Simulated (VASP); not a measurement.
Here is a VASP 6.6.1 calculation.

The input INCAR:

```
PREC     = Accurate       # precision mode
ENCUT    = 400            # plane-wave cutoff, eV
EDIFF    = 1E-6           # SCF threshold, eV
ISMEAR   = 0              # smearing method
SIGMA    = 0.01           # smearing width, eV
LREAL    = False          # projectors in reciprocal space
LASPH    = True           # aspherical terms in the spheres
NELM     = 120            # most SCF steps
ALGO     = Normal         # electronic algorithm
ISIF     = 2              # what is computed and relaxed
LWAVE    = False          # write WAVECAR
LCHARG   = False          # write CHGCAR
GGA      = PE             # functional
NBANDS   = 57             # bands
GGA_COMPAT= False
```

The input KPOINTS:

```
Automatic mesh
0
Gamma
  3 3 3
```

File POSCAR:

```
Ag5PS3Cl2
1.0
   -7.5616300000     -0.0720230000      0.0149370000
   -0.0126170000     -0.0012130000      6.3652760000
    0.0478520000      5.6614480000      3.1815580000
Cl Ag S P
2 5 3 1
Direct
    0.4900380000      0.3081140000      0.6102790000
    0.4771710000      0.9573580000      0.3529040000
    0.7773190000      0.6839660000      0.4000200000
    0.2207740000      0.0554070000      0.6260800000
    0.2120360000      0.7083280000      0.3799990000
    0.7918370000      0.0773410000      0.6043900000
    0.5198820000      0.3732330000      0.0144070000
    0.9892140000      0.1178540000      0.2996330000
    0.8162060000      0.6682570000      0.9654800000
    0.2345940000      0.6394120000      0.0268950000
    0.9955830000      0.4512220000      0.0097270000
```

Potentials or basis: VASP PAW PBE potentials, release 64 (Cl, Ag, S, P).

Launch:

```console
$ cat potpaw_PBE.64/Cl/POTCAR potpaw_PBE.64/Ag/POTCAR potpaw_PBE.64/S/POTCAR potpaw_PBE.64/P/POTCAR > POTCAR
$ mpirun -np 1 vasp_std > vasp.out
```

(1) Predict the largest force.

(2) Estimate the pressure.

(3) What does it give for the band gap on the k mesh?

## Answers

(1) 6.129 eV/Å.

(2) 0.7 GPa.

(3) 1.04 eV.

Time and hardware: the PBE single point behind this (11 atoms in its input) needed 3.4 min on one MPI rank of Intel Xeon 8481C. The host was shared with other jobs.
